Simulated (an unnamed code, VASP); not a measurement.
MgO in VASP and in the unnamed code

```xyz
2
Lattice="3.3702 0.0000 0.0000 -1.6851 2.9187 0.0000 0.0000 0.0000 18.0000" Properties=species:S:1:pos:R:3 pbc="T T T"
Mg    0.0000    1.9458    9.0000
O     1.6851    0.9729    9.0000
```

Alike in both runs: task single point; functional PBE; k mesh 6 × 6 × 1; occupations gaussian, width 0.1 eV; no spin polarisation.

```csv
,VASP,unnamed code
version,VASP 6.6.1,unnamed code
potentials or method,"VASP PAW PBE potentials, release 64 (Mg, O), cutoff 520 eV","scalar-relativistic, plane waves, PAW"
valence electrons in the cell,8,16
```

```csv
,VASP,unnamed code,unnamed code less VASP
gap on the k mesh at the Fermi level (eV),3.20,3.21,+0.010
least direct gap on the mesh (eV),3.58,3.58,+0.003
```

The functional is the same, so the differences come from potentials, cutoffs and numerics. VASP's potentials hold 8 valence electrons a cell and the unnamed code's 16, so a difference there can come from the potentials and not from the codes. The unnamed code's warnings: slab cell height set.

Time and hardware:

|  | VASP | unnamed code |
| --- | --- | --- |
| wall time | not given | 0.94 s |
| run on | 1 core | 4 threads |
| processor | Intel Xeon 8259CL | AMD EPYC 7R43 (Zen 3) |
| launch command | `mpirun -np 1 vasp_std > vasp.out` | `dft run input.yaml --threads 4 --pin off --max-ram 11264MiB --backend cpu --events-out ev --progress --plain --runs-dir out` |

Each time is that of a single run on a shared host, so it is rough. A time includes anything else that the run computed. The unnamed code was a development build. These times show the scale of the cost.
